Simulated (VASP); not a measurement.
# BaTiO3 (P1) in VASP: further runs, part 2 of 2

VASP 6.6.1. Earlier steps stand in the parts before.

**3. Single point, LDA+U**

Input file INCAR:

```
SYSTEM = BaTiO3
ALGO = Normal
EDIFF = 1E-6
ENCUT = 600
GGA_COMPAT = .False.
ISIF = 2
ISMEAR = -1
KPAR = 4
LASPH = .True.
LCHARG = .True.
LDAU = .True.
LDAUJ = 0 0 0
LDAUL = -1 2 -1
LDAUPRINT = 1
LDAUTYPE = 2
LDAUU = 0 5 0
LMAXMIX = 4
LREAL = .False.
LVHAR = .True.
LWAVE = .False.
NBANDS = 51
NELM = 200
PREC = Accurate
SIGMA = 0.05
```

Input file KPOINTS:

```
k-points
0
Gamma
  7 5 5
  0 0 0
```

Input file POSCAR:

```
BaTiO3
1.0
   -2.8276681600     -1.6325549700     -2.3177316100
    2.8276681600     -4.8976649200      0.0000000000
   -2.8276681600     -1.6325549700      4.6354632200
Ba Ti O
2 2 6
Direct
    0.0157454600      0.9951067300      0.9732589900
    0.9842545400      0.5048932700      0.5267410100
    0.5038597100      0.9895382000      0.5036220000
    0.4681402900      0.5104618000      0.0243780000
    0.5305500000      0.2316233900      0.7331572700
    0.4862500000      0.7582766100      0.2399427300
    0.4792171100      0.7573442300      0.7334846100
    0.5375828900      0.2527557700      0.2396153900
    0.9908878400      0.0289311200      0.4795032700
    0.0461121600      0.4710688800      0.0036967300
```

Potentials or basis: VASP PAW LDA potentials, release 64 (Ba_sv, Ti_sv, O).

Launch:

```sh
cat potpaw_LDA.64/Ba_sv/POTCAR potpaw_LDA.64/Ti_sv/POTCAR potpaw_LDA.64/O/POTCAR > POTCAR
mpirun -np 4 vasp_std > vasp.out
```

OUTCAR:

```text
SYSTEM = BaTiO3
   EDIFF = 1E-6
   ENCUT = 600
   ISIF = 2
   ISMEAR = -1
   LASPH = .True.
   LREAL = .False.
   NELM = 200
   PREC = Accurate

 ion  position               nearest neighbor table
   1  0.016  0.995  0.973-   7 2.67  10 2.70   5 2.72   6 2.76   9 2.81   5 2.81   8 2.84   7 2.87
                             9 2.88   6 2.93   8 2.96  10 2.97   4 3.30   3 3.31   3 3.35   4 3.44
   2  0.984  0.505  0.527-   5 2.66   9 2.71   7 2.71  10 2.72   7 2.74   8 2.80   5 2.92   6 2.94
                             6 2.96   9 2.98  10 2.98   8 3.10   3 3.35   4 3.42   3 3.44   4 3.45
   3  0.504  0.990  0.504-   7 1.85   5 1.89   9 1.97   6 1.99   9 2.07   8 2.12   1 3.31   2 3.35
                             1 3.35   2 3.44   2 3.49   1 3.58   2 3.58   1 3.65
   4  0.468  0.510  0.024-  10 1.71   6 1.86   8 1.92   7 2.16   5 2.30  10 2.33   1 3.30   2 3.42
                             1 3.44   2 3.45   2 3.50   2 3.51   1 3.52   1 3.66
   5  0.531  0.232  0.733-   3 1.89   4 2.30   2 2.66   1 2.72   1 2.81   2 2.92
   6  0.486  0.758  0.240-   4 1.86   3 1.99   1 2.76   1 2.93   2 2.94   2 2.96
   7  0.479  0.757  0.733-   3 1.85   4 2.16   1 2.67   2 2.71   2 2.74   1 2.87
   8  0.538  0.253  0.240-   4 1.92   3 2.12   2 2.80   1 2.84   1 2.96   2 3.10
   9  0.991  0.029  0.480-   3 1.97   3 2.07   2 2.71   1 2.81   1 2.88   2 2.98
[... 1577 lines left out ...]

------------------------ aborting loop because EDIFF is reached ----------------------------------------

  FORCE on cell =-STRESS in cart. coord.  units (eV):
  Direction    XX          YY          ZZ          XY          YZ          ZX
  --------------------------------------------------------------------------------------
  -------------------------------------------------------------------------------------
  Total        3.9134211      3.1034189      3.1846489      1.5375668      0.0079676      1.8562736
  in kB       48.8344746     38.7266865     39.7403320     19.1868607      0.0994250     23.1639127
  external PRESSURE =      42.4338310 kB  Pullay stress =       0.0000000 kB

 VOLUME and BASIS-vectors are now :
 -----------------------------------------------------------------------------
  energy-cutoff  :      600.00
  volume of cell :      128.39
      direct lattice vectors                 reciprocal lattice vectors
    -2.827668160 -1.632554970 -2.317731610    -0.176824143 -0.102089467 -0.143818780
     2.827668160 -4.897664920  0.000000000     0.088412072 -0.153134200  0.000000000
    -2.827668160 -1.632554970  4.635463220    -0.088412072 -0.051044733  0.143818780

 POSITION                                       TOTAL-FORCE (eV/Angst)
 -----------------------------------------------------------------------------------
      0.01726     -6.48830      4.47501         0.249567     -0.952295      1.278912
     -2.84492     -4.93958      0.16045        -0.048929      1.046315     -0.936285
     -0.05074     -6.49120      1.16671         2.332667     -1.963477     -1.323436
      0.05074     -3.30413     -0.97202        -3.649726      0.408315     -2.387277
     -2.91839     -3.19749      2.16885         0.657669     -0.949816      1.182918
      0.09072     -4.89933     -0.01475        -0.423365     -0.084123     -0.135821
     -1.28760     -5.68902      2.28934        -1.829410      0.779342      0.640794
     -1.48295     -2.50673     -0.13524         0.882144     -0.099565      0.162392
     -4.07597     -2.54219     -0.07389        -1.483175      0.756017     -0.308963
      1.19118     -2.38845     -0.08974         3.312558      1.059288      1.826766
 -----------------------------------------------------------------------------------
    total drift:                                0.000038     -0.000345     -0.000418

  FREE ENERGIE OF THE ION-ELECTRON SYSTEM (eV)
  ---------------------------------------------------
  free  energy   TOTEN  =       -80.1579150861 eV

  energy  without entropy=      -80.1579150861  energy(sigma->0) =      -80.15791509
```

stdout:

```text
POSCAR found type information on POSCAR BaTiO
 POSCAR found :  3 types and      10 ions
 scaLAPACK will be used
 LDA part: xc-table for (Slater(with rela. corr.)+CA(PZ))
 , standard interpolation
 POSCAR, INCAR and KPOINTS ok, starting setup
 FFT: planning ... GRIDC
 FFT: planning ... GRID_SOFT
 FFT: planning ... GRID
 WAVECAR not read
 entering main loop
```

Run time: 3.2 min. Hardware: 4 MPI ranks of Intel Xeon Platinum 8375C at 2.90GHz (Ice Lake), shared host; peak memory 0.63 GiB.

What came out:

```
Free energy            : -80.1579 eV
Pressure               : 4.2 GPa
Largest force          : 4.380 eV/Å
Band gap on the k mesh : 2.68 eV (least direct gap 2.75 eV)
```

Forces on the atoms (eV/Å):
```
Ba   0.250 -0.952  1.279
Ba  -0.049  1.046 -0.936
Ti   2.333 -1.963 -1.323
Ti  -3.650  0.408 -2.387
O    0.658 -0.950  1.183
O   -0.423 -0.084 -0.136
O   -1.829  0.779  0.641
O    0.882 -0.100  0.162
O   -1.483  0.756 -0.309
O    3.313  1.059  1.827
```

Levels at points of the mesh, in eV from the valence-band top:
| k point | band 36 | band 37 | band 38 | band 39 | band 40 | band 41 | band 42 | band 43 | band 44 | band 45 |
| --- | --- | --- | --- | --- | --- | --- | --- | --- | --- | --- |
| (0.00, 0.00, 0.00) | -1.06 | -0.57 | -0.43 | -0.31 | -0.07 | 2.68 | 2.81 | 2.91 | 4.14 | 4.27 |

Eigenvalues of the final occupation matrices:
| site | spin | trace | eigenvalues |
| --- | --- | --- | --- |
| site 3 d | 1 | 0.82 | 0.10 0.11 0.11 0.24 0.26 |
| site 3 d | 2 | 0.82 | 0.10 0.11 0.11 0.24 0.26 |
| site 4 d | 1 | 0.90 | 0.11 0.13 0.13 0.23 0.30 |
| site 4 d | 2 | 0.90 | 0.11 0.13 0.13 0.23 0.30 |

Caveat: the cell stands under pressure; spin-orbit coupling is left out, which moves the levels of the heavy elements; forces of over 1 eV/Å act on the atoms, so gaps and moduli don't describe the material at rest.
